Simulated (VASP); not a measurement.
Sb:

```
Sb
1.0
     3.12240    0.00000    0.00000
     0.00000    4.34752    0.00000
    -0.03891    0.00000    4.40585
Sb
2
Direct
  0.01139 0.25000 0.24117
  0.98861 0.75000 0.75883
```

| Property | Result |
| --- | --- |
| Program | VASP 6.6.1 |
| Task | relaxation of cell and atoms |
| Functional | PBE |
| Dispersion | D4 |
| Potentials or basis | VASP PAW PBE potentials, release 64 (Sb) |
| Cutoff | 600 eV |
| k mesh | 9 × 6 × 6 |
| Occupations | fermi-dirac, width 0.05 eV |
| Spin | no spin polarisation |

At the start: pressure -2.3 GPa; volume 29.90 Å³/atom.

Where does the relaxation end?

Over 20 steps the energy falls by 11.9 meV/atom and the volume is 28.61 Å³/atom (-4.3 %); space group P2_1/m (No. 11, to 0.1 Å) before, Pm-3m (No. 221, to 0.1 Å).

The path:
```
step  energy change (eV)  largest force (eV/Å)  pressure (GPa)  volume (Å³)
   1              0.0000                0.0641           -2.26        59.81
   2             -0.0132                0.1466            1.38        56.23
   3             -0.0180                0.1170            0.04        57.40
   4             -0.0195                0.1033            0.04        57.34
   5             -0.0223                0.0530            0.09        57.17
   6             -0.0198                0.0455            0.45        56.82
   7             -0.0227                0.0285            0.15        57.08
   8             -0.0231                0.0185           -0.19        57.41
   9             -0.0231                0.0203           -0.10        57.31
  10             -0.0232                0.0174            0.10        57.14
  11             -0.0233                0.0180            0.06        57.18
  12             -0.0234                0.0161            0.07        57.17
  13             -0.0236                0.0180            0.10        57.13
  14             -0.0236                0.0157           -0.18        57.38
  15             -0.0236                0.0169           -0.04        57.26
  16             -0.0237                0.0132           -0.03        57.25
  17             -0.0238                0.0069           -0.02        57.24
  18             -0.0237                0.0195            0.01        57.23
  19             -0.0238                0.0071           -0.01        57.24
  20             -0.0238                0.0091            0.01        57.21
```

Final structure:
```xyz
2
Lattice="3.0719 0.0000 0.0145 0.0000 4.2860 0.0000 -0.0176 0.0000 4.3454" Properties=species:S:1:pos:R:3 pbc="T T T"
Sb    0.0014    1.0715    1.0845
Sb    3.0529    3.2145    3.2755
```

The PBE+D4 cell relaxation behind this (2 atoms in its input) took 4.1 min (wall time) on one MPI rank of Intel Xeon 6975P-C (Granite Rapids). The command was `mpirun -np 1 vasp_std > vasp.out`. The host was shared with other jobs, which can slow a run.
